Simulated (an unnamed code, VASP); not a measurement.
# MgSe: VASP beside the unnamed code

```
Mg Se
1.0
     0.00000    2.97500    2.97500
     2.97500    0.00000    2.97500
     2.97500    2.97500    0.00000
Mg Se
1 1
Direct
  0.00000 0.00000 0.00000
  0.25000 0.25000 0.25000
```

Alike in both runs: task single point; functional LDA; k mesh 6 × 6 × 6; occupations gaussian, width 0.1 eV; no spin polarisation.

|  | VASP | unnamed code |
| --- | --- | --- |
| version | VASP 6.6.1 | unnamed code |
| potentials or method | VASP PAW LDA potentials, release 64 (Mg, Se), cutoff 600 eV | scalar-relativistic, plane waves, PAW |
| valence electrons in the cell | 8 | 26 |

VASP gave:

| Property | Result |
| --- | --- |
| gap on the k mesh at the Fermi level (eV) | 2.39 |
| least direct gap on the mesh (eV) | 2.39 |
| pressure (GPa) | -2.0 |

Q: Which values does the unnamed code return?

A: gap on the k mesh at the Fermi level (eV): 2.38; least direct gap on the mesh (eV): 2.38; pressure (GPa): -1.9.

LDA's correlation is that of Perdew and Zunger in VASP and of Perdew and Wang (1992) in the unnamed code. VASP's potentials hold 8 valence electrons a cell and the unnamed code's 26, so a difference there can come from the potentials and not from the codes.

Run times:

|  | VASP | unnamed code |
| --- | --- | --- |
| wall time | not given | 0.65 s |
| run on | 1 core | 4 threads |
| processor | Intel Xeon Platinum 8259CL (Skylake/Cascade Lake) | Intel Xeon at 2.7 GHz |
| launch command | `mpirun -np 1 vasp_std > vasp.out` | `dft run input.yaml --threads 4 --pin off --max-ram 12288MiB --backend cpu --events-out ev --progress --plain --runs-dir out` |

Each time is that of a single run on a shared host, so it is rough. A time includes anything else that the run computed. The unnamed code was a development build.
